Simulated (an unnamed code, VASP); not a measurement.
One calculation of Na4F3, two programs

```xyz
7
Lattice="4.2950 0.0000 0.0000 0.0000 4.2950 0.0000 0.0000 0.0000 4.2950" Properties=species:S:1:pos:R:3 pbc="T T T"
Na    1.5502    1.5502    1.5502
Na    2.7448    2.7448    1.5502
Na    2.7448    1.5502    2.7448
Na    1.5502    2.7448    2.7448
F     0.0000    2.1475    2.1475
F     2.1475    0.0000    2.1475
F     2.1475    2.1475    0.0000
```

Alike in both runs: task relaxation of cell and atoms; functional PBE; k mesh 4 × 4 × 4; occupations gaussian, width 0.1 eV; no spin polarisation.

```csv
,VASP,unnamed code
version,VASP 6.6.1,unnamed code
potentials or method,"VASP PAW PBE potentials, release 64 (Na_pv, F), cutoff 600 eV","scalar-relativistic, plane waves, PAW"
valence electrons in the cell,49,57
```

```tsv
	VASP	unnamed code	unnamed code less VASP
gap on the k mesh at the Fermi level, each at its own relaxed structure (eV)	none	none	-
relaxed volume (Å³/atom)	18.83	20.94	+2.110
relaxed length of the cell vector where the two differ most in proportion (Å)	5.089	5.273	+0.1834
```

A gap of «none» marks a metal or a gap that the smearing closes. One of these differences is far larger than is usual between the two programs; its cause wasn't traced. VASP's potentials hold 49 valence electrons a cell and the unnamed code's 57, so a difference there can come from the potentials and not from the codes.

The k mesh is coarse, so the values compare programs but aren't converged. Noted on VASP's run: the volume moved by over 15 %.

Time and hardware:

- unnamed code: 33 s of wall time on 1 thread of an Intel Xeon Platinum 8488C (Sapphire Rapids), started by `dft run input.yaml --threads 1 --pin off --max-ram 2048MiB --backend cpu --events-out ev --progress --plain --runs-dir out`.

Each time is that of a single run on a shared host, so it is rough. The unnamed code's time covers its whole relaxation, of 15 steps. The unnamed code was a development build.
